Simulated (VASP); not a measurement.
# SiO2 (P1) in VASP: notebook

SiO2 is run at these levels: PBE+D3(BJ); tasks: single point.

Program: VASP 6.6.1. These are calculated values, not measurements. Logs are shortened: lines on timing, memory, paths and dates and some standing lists are left out, and cuts for length are marked.

### 1 The cell of the first run

The typed cell holds 9 atoms: a = 4.729 Å, b = 5.323 Å, c = 5.423 Å, α = 90.00°, β = 90.00°, γ = 132.95°.

### 2 Single point, PBE+D3(BJ)

INCAR

```
SYSTEM = SiO2
PREC = Accurate
ENCUT = 600
EDIFF = 1E-6
ISMEAR = 0
SIGMA = 0.05
LREAL = .FALSE.
LASPH = .TRUE.
NELM = 120
ALGO = Normal
ISIF = 2
LWAVE = .FALSE.
LCHARG = .FALSE.
GGA = PE
IVDW = 12
NBANDS = 34
GGA_COMPAT = .FALSE.
```

KPOINTS

```
Automatic mesh
0
G
  6 6 4
  0 0 0
```

POSCAR

```
SiO2
1.0
    4.6716075778     -0.7376222491      0.0000000000
   -2.9746033950      4.4145419634      0.0000000000
    0.0000000000      0.0000000000      5.4226224950
Si O
3 6
Direct
    0.4662493943      0.0000000000      0.6666666667
    0.0000000000      0.4662493943      0.3333333333
    0.5337506057      0.5337506057      0.0000000000
    0.2737061067      0.4101938265      0.2200185250
    0.5898061735      0.8635122802      0.8866851916
    0.1364877198      0.7262938933      0.5533518583
    0.4101938265      0.2737061067      0.7799814750
    0.8635122802      0.5898061735      0.1133148084
    0.7262938933      0.1364877198      0.4466481417
```

Potentials or basis: VASP PAW PBE potentials, release 64 (Si, O).

Started as:

```
> cat potpaw_PBE.64/Si/POTCAR potpaw_PBE.64/O/POTCAR > POTCAR
> mpirun -np 1 vasp_std > vasp.out
```

OUTCAR:

```text
SYSTEM = SiO2
   PREC = Accurate
   ENCUT = 600
   EDIFF = 1E-6
   ISMEAR = 0
   LREAL = .FALSE.
   LASPH = .TRUE.
   NELM = 120
   ISIF = 2
   GGA = PE
   IVDW = 12
 IVDW          = 12

 ion  position               nearest neighbor table
   1  0.466  0.000  0.667-   6 1.36   9 1.50   5 1.69   7 1.76   2 2.69   2 2.77
   2  0.000  0.466  0.333-   9 1.43   6 1.59   4 1.63   8 1.69   1 2.69   1 2.77   3 2.92   3 3.06

   3  0.534  0.534  0.000-   8 1.50   4 1.51   7 1.61   5 1.70   2 2.92   2 3.06
   4  0.274  0.410  0.220-   3 1.51   2 1.63
   5  0.590  0.864  0.887-   1 1.69   3 1.70
   6  0.136  0.726  0.553-   1 1.36   2 1.59
   7  0.410  0.274  0.780-   3 1.61   1 1.76
   8  0.864  0.590  0.113-   3 1.50   2 1.69
   9  0.726  0.136  0.447-   2 1.43   1 1.50

  LATTYP: Found a simple monoclinic cell.
 ALAT       =     4.0496372408
 B/A-ratio  =     1.3390390725
 C/A-ratio  =     1.1678780436
 COS(beta)  =    -0.2723147673

  Lattice vectors:

 A1 = (   1.6970041828,   3.6769197143,   0.0000000000)
 A2 = (   0.0000000000,   0.0000000000,  -5.4226224950)
 A3 = (  -4.6716075778,   0.7376222491,   0.0000000000)

Analysis of symmetry for initial positions (statically):
=====================================================================
 Subroutine PRICEL returns:
 Original cell was already a primitive cell.

 Routine SETGRP: Setting up the symmetry group for a
 simple monoclinic supercell.

 Subroutine GETGRP returns: Found  1 space group operations
 (whereof  1 operations were pure point group operations)
 out of a pool of  4 trial point group operations.

The static configuration has the point symmetry C_1 .

Analysis of symmetry for dynamics (positions and initial velocities):
=====================================================================
 Subroutine PRICEL returns:
 Original cell was already a primitive cell.

 Routine SETGRP: Setting up the symmetry group for a
 simple monoclinic supercell.

 Subroutine GETGRP returns: Found  1 space group operations
 (whereof  1 operations were pure point group operations)
 out of a pool of  4 trial point group operations.

The dynamic configuration has the point symmetry C_1 .

 Subroutine INISYM returns: Found  1 space group operations
 (whereof  1 operations are pure point group operations),
 and found     1 'primitive' translations

----------------------------------------------------------------------------------------

                                     Primitive cell

  volume of cell :      99.9328

  direct lattice vectors                    reciprocal lattice vectors
     4.671607578 -0.737622249  0.000000000     0.239544855  0.161409937  0.000000000
    -2.974603395  4.414541963  0.000000000     0.040025356  0.253493923  0.000000000
     0.000000000  0.000000000  5.422622495     0.000000000  0.000000000  0.184412616

  length of vectors
     4.729482418  5.323198860  5.422622495     0.288851009  0.256634367  0.184412616

  position of ions in fractional coordinates (direct lattice)
     0.466249394  0.000000000  0.666666667
     0.000000000  0.466249394  0.333333333
     0.533750606  0.533750606  0.000000000
     0.273706107  0.410193826  0.220018525
     0.589806174  0.863512280  0.886685192
     0.136487720  0.726293893  0.553351858
     0.410193826  0.273706107  0.779981475
     0.863512280  0.589806174  0.113314808
     0.726293893  0.136487720  0.446648142

  ion indices of the primitive-cell ions
   primitive index   ion index
                 1           1
                 2           2
                 3           3
                 4           4
                 5           5
                 6           6
                 7           7
                 8           8
                 9           9

----------------------------------------------------------------------------------------

 KPOINTS: Automatic mesh

Automatic generation of k-mesh.
 Grid dimensions read from file:
 generate k-points for:    6    6    4

 Generating k-lattice:

  Cartesian coordinates                     Fractional coordinates (reciprocal lattice)
     0.039924143  0.026901656  0.000000000     0.166666667  0.000000000  0.000000000
     0.006670893  0.042248987  0.000000000     0.000000000  0.166666667  0.000000000
     0.000000000  0.000000000  0.046103154     0.000000000  0.000000000  0.250000000

  Length of vectors
     0.048141835  0.042772394  0.046103154

  Shift w.r.t. Gamma in fractional coordinates (k-lattice)
     0.000000000  0.000000000  0.000000000

 Subroutine IBZKPT returns following result:
 ===========================================

 Found     76 irreducible k-points:

 Following reciprocal coordinates:
            Coordinates               Weight
  0.000000  0.000000  0.000000      1.000000
  0.166667  0.000000  0.000000      2.000000
  0.333333  0.000000  0.000000      2.000000
  0.500000 -0.000000  0.000000      1.000000
  0.000000  0.166667  0.000000      2.000000
  0.166667  0.166667  0.000000      2.000000
[... 16 lines left out ...]
 -0.166667  0.000000  0.250000      2.000000
  0.333333  0.000000  0.250000      2.000000
 [... further k-points ...]
   k-points           NKPTS =     76   k-points in BZ     NKDIM =     76   number of bands    NBANDS=     34
   number of dos      NEDOS =    301   number of ions     NIONS =      9
   total plane-waves  NPLWV =  92160
   dimension x,y,z NGX =    40 NGY =   48 NGZ =   48
   dimension x,y,z NGXF=    80 NGYF=   96 NGZF=   96
   ions per type =               3   6
   NGX,Y,Z   is equivalent  to a cutoff of  14.06, 14.99, 14.72 a.u.
   NGXF,Y,Z  is equivalent  to a cutoff of  28.12, 29.98, 29.43 a.u.
 SYSTEM =  SiO2
   PREC   = accura    normal or accurate (medium, high low for compatibility)
   ISTART =      0    job   : 0-new  1-cont  2-samecut
   ICHARG =      2    charge: 1-file 2-atom 10-const
   ISPIN  =      1    spin polarized calculation?
   LNONCOLLINEAR =      F non collinear calculations
   LSORBIT =      F    spin-orbit coupling
   LASPH  =      T    aspherical Exc in radial PAW
   ENCUT  =  600.0 eV  44.10 Ry    6.64 a.u.   9.45 10.63 10.83*2*pi/ulx,y,z
   NELM   =    120;   NELMIN=  2; NELMDL= -5     # of ELM steps
   EDIFF  = 0.1E-05   stopping-criterion for ELM
   LREAL  =      F    real-space projection
   EDIFFG = 0.1E-04   stopping-criterion for IOM
   NSW    =      0    number of steps for IOM
   IBRION =     -1    ionic relax: 0-MD 1-quasi-New 2-CG
   NFREE  =      0    steps in history (QN), initial steepest desc. (CG)
   ISIF   =      2    stress and relaxation
   ISYM   =      2    0-nonsym 1-usesym 2-fastsym
   POTIM  = 0.5000    time-step for ionic-motion
   TEBEG  =    0.0;   TEEND  =   0.0 temperature during run
   PSTRESS=    0.0 pullay stress
   NELECT =      48.0000    total number of electrons
   NUPDOWN=      -1.0000    fix difference up-down
   EMIN   =  10.00;   EMAX   =-10.00  energy-range for DOS
   EFERMI =   0.00;   METHOD = LEGACY
   ISMEAR =     0;   SIGMA  =   0.05  broadening in eV -4-tet -1-fermi 0-gaus
   EFERMI_NEDOS =   21; number of points for ismear=-14 and -15
   IALGO  =     38    algorithm
   IMIX   =      4    mixing-type and parameters
     AMIX     =   0.40;   BMIX     =  1.00
     AMIX_MAG =   1.60;   BMIX_MAG =  1.00
  volume/ion in A,a.u.               =      11.10        74.93
  Fermi-wavevector in a.u.,A,eV,Ry     =   1.282092  2.422803 22.364711  1.643760
  Thomas-Fermi vector in A             =   2.414424
   LORBIT       =      0    0 simple, 1 ext, 2 COOP (PROOUT), +10 PAW based schemes
   GGA     = PE    functional components
   LHFCALC =     F    Hartree Fock is set to
   AEXX    =    0.0000 exact exchange contribution
   IVDW    =    12    specifies the selected vdW correction
   LEPSILON=     F    determine dielectric tensor
   LRPA    =     F    only Hartree local field effects (RPA)
 non-spin polarized calculation
 Gauss-broadening in eV      SIGMA  =   0.05
  energy-cutoff  :      600.00
  volume of cell :       99.93
 maximum number of plane-waves:      3356
 NGX is ok and might be reduce to    40
   NGX = 19   NGY = 21   NGZ = 21

 number of electron      47.9999994 magnetization

 Free energy of the ion-electron system (eV)
  ---------------------------------------------------
  ext. energy  EPLUGINS =         0.00000000
  ---------------------------------------------------
  free energy    TOTEN  =       -64.72983928 eV

  energy without entropy =      -64.72983928  energy(sigma->0) =      -64.72983928

 E-fermi :   3.0046     XC(G=0):  -9.8315

 val. band max:        2.6911386184   @ k =   0.0000   0.5000   0.5000
 cond. band min:       7.9419949669   @ k =   0.0000   0.0000   0.0000
 fundamental gap:      5.2508563485
 Fermi energy:         3.0045971250

 k-point     1 :       0.0000    0.0000    0.0000
  band No.  band energies     occupation
      1     -18.7305      2.00000
      2     -16.6184      2.00000
      3     -16.2384      2.00000
      4     -15.0936      2.00000
      5     -14.7481      2.00000
      6     -14.0646      2.00000
[... 26 lines left out ...]
     33      14.8109      0.00000
     34      15.3827      0.00000

 k-point     2 :       0.1667    0.0000    0.0000
  band No.  band energies     occupation
      1     -18.5946      2.00000
      2     -16.7060      2.00000
      3     -16.2727      2.00000
      4     -15.2116      2.00000
      5     -14.7017      2.00000
      6     -14.0914      2.00000
[... 26 lines left out ...]
     33      14.8091      0.00000
     34      15.0905      0.00000
[... 775 lines left out ...]
     33      14.7765      0.00000
     34      15.0139      0.00000

 k-point    24 :       0.3333    0.0000    0.2500
  band No.  band energies     occupation
      1     -18.2113      2.00000
      2     -16.9999      2.00000
      3     -16.3783      2.00000
      4     -15.3808      2.00000
      5     -14.6294      2.00000
      6     -14.1513      2.00000
[... 26 lines left out ...]
     33      14.5621      0.00000
     34      14.8710      0.00000

 [... further k-points ...]

------------------------ aborting loop because EDIFF is reached ----------------------------------------

 Edisp (eV)   -1.47938

 E8    (eV) :    -0.5059

  FORCE on cell =-STRESS in cart. coord.  units (eV):
  Direction    XX          YY          ZZ          XY          YZ          ZX
  --------------------------------------------------------------------------------------
  -------------------------------------------------------------------------------------
  Total      22.74854    25.86365    21.01610    29.79452     0.13222    -4.28655
  in kB     364.71694   414.66008   336.94145   477.68188     2.11981   -68.72435
  external pressure =      372.11 kB  Pullay stress =        0.00 kB

 VOLUME and BASIS-vectors are now :
 -----------------------------------------------------------------------------
  energy-cutoff  :      600.00
  volume of cell :       99.93
      direct lattice vectors                 reciprocal lattice vectors
     4.671607578 -0.737622249  0.000000000     0.239544855  0.161409937  0.000000000
    -2.974603395  4.414541963  0.000000000     0.040025356  0.253493923  0.000000000
     0.000000000  0.000000000  5.422622495     0.000000000  0.000000000  0.184412616

 POSITION                                       TOTAL-FORCE (eV/Angst)
 -----------------------------------------------------------------------------------
      2.17813     -0.34392      3.61508         5.270090     10.585562     14.638774
     -1.38691      2.05828      1.80754         1.561226      8.002920     -6.967745
      0.90578      1.96256      0.00000        -1.676262      2.432061     -6.031023
      0.05848      1.60893      1.19308        -3.800008     -0.289847      3.740387
      0.18674      3.37696      4.80816         0.119875      0.135450     -0.439246
     -1.52282      3.10558      3.00062       -10.707926    -12.588285     -6.603751
      1.10210      0.90572      4.22955         1.176305     -2.664905     -1.967312
      2.27955      1.96678      0.61446         7.032622      0.177713      3.351914
      2.98696      0.06680      2.42200         1.024078     -5.790668      0.278002
 -----------------------------------------------------------------------------------
    total drift:                                0.000168     -0.000266     -0.000006

  FREE ENERGIE OF THE ION-ELECTRON SYSTEM (eV)
  ---------------------------------------------------
  free  energy   TOTEN  =       -66.2092195753 eV

  energy  without entropy=      -66.2092195753  energy(sigma->0) =      -66.20921958
```

Run time: 7.5 min. Hardware: 1 thread of Oxide Virtual Turin-like, shared host; peak memory 0.4 GiB.

Results:

```yaml
Free_energy: -66.2092 eV
Pressure: 37.2 GPa
Largest_force: 18.818 eV/Å
Band_gap_on_the_k_mesh: 5.25 eV (least direct gap 5.67 eV)
Dispersion_energy_per_atom: -0.164 eV
```

Forces on the atoms (eV/Å):
```
Si    5.270  10.586  14.639
Si    1.561   8.003  -6.968
Si   -1.676   2.432  -6.031
O    -3.800  -0.290   3.740
O     0.120   0.135  -0.439
O   -10.708 -12.588  -6.604
O     1.176  -2.665  -1.967
O     7.033   0.178   3.352
O     1.024  -5.791   0.278
```

Stress tensor (GPa, compression positive):
```
36.47 47.77 -6.87
47.77 41.47  0.21
-6.87  0.21 33.69
```

Caveat: the stress differs along the axes, from 34 to 41 GPa; forces of over 1 eV/Å act on the atoms, so gaps and moduli don't describe the material at rest. A k mesh can miss the band edges.

### 3 Single point, PBE+D3(BJ)

This run uses another cell than the first one, of 11.26 Å³/atom.

INCAR

```
SYSTEM = SiO2
ALGO = Normal
EDIFF = 1E-6
ENCUT = 600
GGA = PE
GGA_COMPAT = .FALSE.
ISIF = 2
ISMEAR = 0
IVDW = 12
LASPH = .TRUE.
LCHARG = .TRUE.
LELF = .TRUE.
LREAL = .FALSE.
LVHAR = .TRUE.
LWAVE = .FALSE.
NBANDS = 34
NELM = 120
PREC = Accurate
SIGMA = 0.05
```

KPOINTS

```
k-points
0
G
  6 6 4
  0 0 0
```

POSCAR, as its differences from that of step 2:

```diff
@@ -2,4 +2,4 @@
 1.0
-    4.6716075778     -0.7376222491      0.0000000000
-   -2.9746033950      4.4145419634      0.0000000000
+    4.6716075778     -0.4917481661      0.0000000000
+   -2.7616701930      4.2916049219      0.0000000000
     0.0000000000      0.0000000000      5.4226224950
```

Potentials or basis: VASP PAW PBE potentials, release 64 (Si, O).

Started as:

```
> cat potpaw_PBE.64/Si/POTCAR potpaw_PBE.64/O/POTCAR > POTCAR
> mpirun -np 1 vasp_std > vasp.out
```

It took 6.9 min on 1 thread of Oxide Virtual Turin-like, shared host; peak memory 0.37 GiB.

Results (log left out):

- Free energy: -69.1999 eV
- Pressure: 29.5 GPa
- Largest force: 11.485 eV/Å
- Band gap on the k mesh: 5.97 eV (least direct gap 6.29 eV)
- Dispersion energy per atom: -0.162 eV

Forces on the atoms (eV/Å):
```
Si   2.951  6.334  9.114
Si   0.911  5.221 -4.526
Si  -1.553  1.650 -4.107
O   -2.117 -0.623  2.427
O    0.072  0.465 -0.284
O   -6.668 -7.360 -3.621
O    0.743 -1.950 -1.518
O    5.347  0.524  2.354
O    0.313 -4.261  0.160
```

Stress tensor (GPa, compression positive):
```
30.71 31.65 -4.67
31.65 32.91 -0.02
-4.67 -0.02 24.75
```

Levels at points of the mesh, in eV from the valence-band top:
```
           k point  band 22  band 23  band 24  band 25  band 26  band 27
(0.00, 0.00, 0.00)    -0.77    -0.45    -0.32     5.97     8.65     9.53
(0.50, 0.00, 0.00)    -0.69    -0.12    -0.06     8.01     8.99     9.85
(0.00, 0.50, 0.00)    -0.73    -0.37    -0.05     8.46     8.58     9.56
(0.50, 0.50, 0.00)    -0.73    -0.56    -0.23     8.44     8.96     9.19
(0.00, 0.00, 0.50)    -0.54    -0.24    -0.10     7.49     8.12     8.78
(0.50, 0.00, 0.50)    -0.57    -0.52    -0.10     8.61     9.10     9.52
(0.00, 0.50, 0.50)    -0.84    -0.56    -0.05     8.55     9.14     9.49
(0.50, 0.50, 0.50)    -0.90    -0.69    -0.21     8.99     9.02     9.51
```

Caveat: the stress differs along the axes, from 25 to 33 GPa; forces of over 1 eV/Å act on the atoms, so gaps and moduli don't describe the material at rest.

### 4 Single point, PBE+D3(BJ)

This run uses another cell than the first one, of 8.99 Å³/atom.

INCAR

```
  ALGO = Normal
  EDIFF = 1E-6
  ENCUT = 600
  GGA = PE
  GGA_COMPAT = F
  ISIF = 2
  ISMEAR = 0
  IVDW = 12
  LASPH = T
  LCHARG = F
  LREAL = F
  LWAVE = F
  NBANDS = 34
  NELM = 120
  PREC = Accurate
  SIGMA = 0.05
```

KPOINTS

```
k-points
0
Gamma
  6 6 4
```

POSCAR, as its differences from that of step 3:

```diff
@@ -2,4 +2,4 @@
 1.0
-    4.6716075778     -0.4917481661      0.0000000000
-   -2.7616701930      4.2916049219      0.0000000000
+    4.1798594117     -0.4917481661      0.0000000000
+   -2.5157961099      3.8657385178      0.0000000000
     0.0000000000      0.0000000000      5.4226224950
```

Started as:

```
> cat potpaw_PBE.64/Si/POTCAR potpaw_PBE.64/O/POTCAR > POTCAR
> mpirun -np 1 vasp_std > vasp.out
```

Run time: 3.2 min. Hardware: 1 thread of Oxide Virtual Turin-like, shared host; peak memory 0.32 GiB.

Results (log left out):

- Free energy: -58.9176 eV
- Pressure: 125.3 GPa
- Largest force: 25.362 eV/Å
- Band gap on the k mesh: 7.00 eV (least direct gap 7.49 eV)
- Dispersion energy per atom: -0.207 eV

Forces on the atoms (eV/Å):
```
Si    9.922  14.182  17.306
Si    0.033  14.339  -8.784
Si   -6.544   0.195  -7.659
O     1.262  -3.240   2.856
O    -0.606   4.334  -0.751
O   -16.785 -16.893  -8.724
O    -1.619  -1.038  -2.283
O    14.178   2.302   5.197
O     0.159 -14.182   2.842
```

Stress tensor (GPa, compression positive):
```
131.66  48.89  -6.11
 48.89 136.39  -0.01
 -6.11  -0.01 107.84
```

Levels at points of the mesh, in eV from the valence-band top:
```
           k point  band 22  band 23  band 24  band 25  band 26  band 27
(0.00, 0.00, 0.00)    -0.68    -0.58    -0.49     7.00     9.14    10.46
(0.50, 0.00, 0.00)    -0.98    -0.39    -0.16     9.23    10.28    10.45
(0.00, 0.50, 0.00)    -1.14    -0.66    -0.03     9.35     9.78    10.42
(0.50, 0.50, 0.00)    -1.18    -0.92    -0.32     9.30     9.73    10.48
(0.00, 0.00, 0.50)    -0.52    -0.40    -0.15     8.25     8.98     9.32
(0.50, 0.00, 0.50)    -0.79    -0.71    -0.20     9.68    10.18    10.55
(0.00, 0.50, 0.50)    -1.00    -0.95     0.00     9.43     9.80    10.39
(0.50, 0.50, 0.50)    -1.11    -0.96    -0.20     9.65     9.89    10.42
```

Caveat: the stress differs along the axes, from 108 to 136 GPa; forces of over 1 eV/Å act on the atoms, so gaps and moduli don't describe the material at rest.

### 5 Single point, PBE+D3(BJ)

This run uses another cell than the first one, of 9.94 Å³/atom.

INCAR

```
PREC = Accurate
ENCUT = 600
EDIFF = 1E-6
ISMEAR = 0
SIGMA = 0.05
LREAL = False
LASPH = True
NELM = 120
ALGO = Normal
ISIF = 2
LWAVE = False
LCHARG = False
GGA = PE
IVDW = 12
NBANDS = 34
GGA_COMPAT = False
```

KPOINTS

```
regular mesh
0
Gamma
  6 6 4
```

POSCAR, as its differences from that of step 4:

```diff
@@ -2,4 +2,4 @@
 1.0
-    4.1798594117     -0.4917481661      0.0000000000
-   -2.5157961099      3.8657385178      0.0000000000
+    4.4257334947     -0.7376222491      0.0000000000
+   -2.8516663535      4.2016087614      0.0000000000
     0.0000000000      0.0000000000      5.4226224950
```

Started as:

```
> cat potpaw_PBE.64/Si/POTCAR potpaw_PBE.64/O/POTCAR > POTCAR
> mpirun -np 1 vasp_std > vasp.out
```

It took 4.4 min on 1 thread of Oxide Virtual Turin-like, shared host; peak memory 0.34 GiB.

Results (log left out):

- Free energy: -61.7139 eV
- Pressure: 78.6 GPa
- Largest force: 27.173 eV/Å
- Band gap on the k mesh: 5.86 eV (least direct gap 6.41 eV)
- Dispersion energy per atom: -0.185 eV

Forces on the atoms (eV/Å):
```
Si    8.732  15.916  20.218
Si    1.672  12.705  -9.794
Si   -4.059   2.651  -8.214
O    -3.061  -1.264   4.452
O    -0.015   1.220  -0.502
O   -16.449 -18.401  -9.895
O     0.652  -2.840  -2.637
O    11.166   0.696   4.769
O     1.361 -10.683   1.602
```

Stress tensor (GPa, compression positive):
```
79.13 59.42 -8.13
59.42 86.66  0.39
-8.13  0.39 70.06
```

Levels at points of the mesh, in eV from the valence-band top:
```
           k point  band 22  band 23  band 24  band 25  band 26  band 27
(0.00, 0.00, 0.00)    -1.03    -0.61    -0.55     5.86     8.16     9.29
(0.50, 0.00, 0.00)    -0.88    -0.35    -0.20     7.90     8.98     9.72
(0.00, 0.50, 0.00)    -0.98    -0.69    -0.03     8.18     8.66     9.14
(0.50, 0.50, 0.00)    -1.09    -0.76    -0.38     8.20     8.77     9.07
(0.00, 0.00, 0.50)    -0.79    -0.58    -0.19     7.08     7.92     8.19
(0.50, 0.00, 0.50)    -0.74    -0.65    -0.25     8.45     8.94     9.38
(0.00, 0.50, 0.50)    -1.03    -0.81     0.00     8.00     8.83     9.63
(0.50, 0.50, 0.50)    -1.06    -0.91    -0.22     8.57     8.60     9.29
```

Caveat: the stress differs along the axes, from 70 to 87 GPa; forces of over 1 eV/Å act on the atoms, so gaps and moduli don't describe the material at rest. A k mesh can miss the band edges.

(Part 1 of 2 ends here.)
